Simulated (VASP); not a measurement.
A run of VASP 6.6.1 is set up as follows.

Contents of POSCAR:

```
V
1.0
   -0.0230560000      1.9833010000      1.9374290000
    1.9354990000     -0.0033700000      1.9177420000
    1.9640890000      1.9922040000     -0.0319600000
V
1
Direct
    0.0305030000      0.9809440000      0.0178600000
```

Contents of INCAR.step1:

```
SYSTEM = V
ALGO = Normal
EDIFF = 1E-5
ENCUT = 550
GGA = PE
GGA_COMPAT = .False.
ISMEAR = -1
LASPH = .True.
LCHARG = .False.
LREAL = .False.
LWAVE = .True.
NBANDS = 12
NELM = 120
PREC = Accurate
SIGMA = 0.1027
```

The input INCAR.step2:

```
SYSTEM = V
ALGO = Normal
EDIFF = 1E-6
ENCUT = 550
GGA_COMPAT = .False.
ISIF = 2
ISMEAR = -1
ISTART = 1
LASPH = .True.
LCHARG = .False.
LMIXTAU = .True.
LREAL = .False.
LWAVE = .False.
METAGGA = R2SCAN
NBANDS = 12
NELM = 120
PREC = Accurate
SIGMA = 0.1027
```

The input KPOINTS:

```
Automatic mesh
0
Gamma
  8 8 8
  0.5 0 0
```

Potentials or basis: VASP PAW PBE potentials, release 64 (V_sv).

Launch:

```bash
$ cat potpaw_PBE.64/V_sv/POTCAR > POTCAR
$ cp INCAR.step1 INCAR
$ mpirun -np 1 vasp_std > vasp.out
$ cp INCAR.step2 INCAR
$ mpirun -np 1 vasp_std > vasp.out
```

Task: What does it give for the band gap on the k mesh?

Result: Zero (an odd number of electrons rules out a gap without spin polarisation).

Task: Estimate the pressure.

Result: -14.9 GPa.

Stress tensor (GPa, compression positive):
```
-15.21  -0.17   0.28
 -0.17 -12.64   0.33
  0.28   0.33 -16.89
```

Caveat: the cell stands under tension; the PAW data sets were made with another functional, which shifts forces and pressure a little.

Cost: the r2SCAN single point behind this needed 1.7 min on one MPI rank of Intel Xeon 8481C. The host was shared with other jobs.
